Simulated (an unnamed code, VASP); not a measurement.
## Two plane-wave programs on GaSb

```
CELL_PARAMETERS angstrom
4.27400 0.00000 0.00000
-2.13700 3.70139 0.00000
0.00000 0.00000 28.00000
ATOMIC_POSITIONS crystal
Ga 0.33333 0.66667 0.50270
Sb 0.66667 0.33333 0.49730
```

Alike in both runs: task single point; functional PBE; dispersion D3(BJ); k mesh 9 × 9 × 1; occupations gaussian, width 0.01 eV; no spin polarisation.

```csv
,VASP,unnamed code
version,VASP 6.6.1,unnamed code
potentials or method,"VASP PAW PBE potentials, release 64 (Ga_d, Sb), cutoff 400 eV","scalar-relativistic, plane waves, PAW"
valence electrons in the cell,18,28
```

|  | VASP | unnamed code | unnamed code less VASP |
| --- | --- | --- | --- |
| gap on the k mesh at the Fermi level (eV) | 0.21 | 0.21 | +0.001 |
| least direct gap on the mesh (eV) | 0.95 | 0.95 | -0.001 |
| rms of the force components (eV/Å) | 0.178 | 0.182 | +0.0040 |

Atom by atom the forces differ by 0.004 eV/Å (rms over components). VASP's potentials hold 18 valence electrons a cell and the unnamed code's 28, so a difference there can come from the potentials and not from the codes.

Spin-orbit coupling is off throughout.

Run times:

|  | VASP | unnamed code |
| --- | --- | --- |
| wall time | not given | 11 s |
| run on | 1 core | 1 thread |
| processor | Intel Xeon 8259CL | Arm Neoverse V1 |
| launch command | `mpirun -np 1 vasp_std > vasp.out` | `dft run input.yaml --threads 1 --pin off --max-ram 3072MiB --backend cpu --events-out ev --progress --plain --runs-dir out` |

Each time is that of a single run on a shared host, so it is rough. A run may also have computed things that aren't shown. The unnamed code was a development build.
